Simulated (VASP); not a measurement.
## SiC (Moissanite): elastic constants with PBE

Crystal: SiC (Moissanite).

```
Si C
1.0
     3.07600    0.00000    0.00000
    -1.53800    2.66389    0.00000
     0.00000    0.00000    5.04800
Si C
2 2
Direct
  0.66667 0.33333 0.50000
  0.33333 0.66667 0.00000
  0.66667 0.33333 0.88500
  0.33333 0.66667 0.38500
```

```json
{"Program": "VASP 6.6.1", "Task": "elastic constants", "Functional": "PBE", "Potentials or basis": "VASP PAW PBE potentials, release 64 (Si, C)", "Cutoff": "600 eV", "k mesh": "7 × 7 × 4", "Occupations": "gaussian, width 0.01 eV", "Spin": "no spin polarisation", "Dipole correction": "no", "Ions in elastic constants": "relaxed", "Further INCAR settings": "ALGO = Normal; EDIFF = 1e-08; IBRION = 6; POTIM = 0.015; NSW = 1; ISIF = 3"}
```

```json
{"Voigt bulk modulus": "225 GPa", "Highest phonon frequency at Γ, LO-TO splitting left out": "828 cm⁻¹"}
```

Phonon frequencies in cm⁻¹ (negative: imaginary):
| q point | frequencies |
| --- | --- |
| (0.000, 0.000, 0.000) | 0 0 0 261 261 556 684 787 796 796 828 828 |

Elastic tensor in Voigt notation (GPa, in the Cartesian axes of the cell as first typed):
```
524 123  59   0   0   0
123 524  59   0   0   0
 59  59 496   0   0   0
  0   0   0 156   0   0
  0   0   0   0 156   0
  0   0   0   0   0 200
```

Clamped-ion elastic tensor (GPa):
```
584  93  41   0   0   0
 93 584  41   0   0   0
 41  41 520   0   0   0
  0   0   0 168   0   0
  0   0   0   0 168   0
  0   0   0   0   0 245
```

Wall time 12 min on 1 thread of AMD EPYC 7R43 64-Core Processor (Zen 3), on a shared host, peak memory 0.2 GiB.

On the elastic constants: the pressures along x, y and z are 5.1, 5.1 and 0.23 GPa, from the first "in kB" line of OUTCAR. By the convention of its IBRION = 6 tables, VASP leaves the pressure out of the nine constants of the upper-left block (C11, C12, …, C33). The slopes of stress against strain, which give the moduli and decide stability, include it. So each of those nine had the mean of the pressures along its two axes added, and the others, such as C44, are unchanged. For a stress that isn't hydrostatic this is approximate, and the constants may still be off by about 4.9 GPa. That makes C11 524 GPa in place of 519, and the Voigt bulk modulus 225 GPa in place of 222.

Caveat: the cell is under stress, which shifts elastic constants.
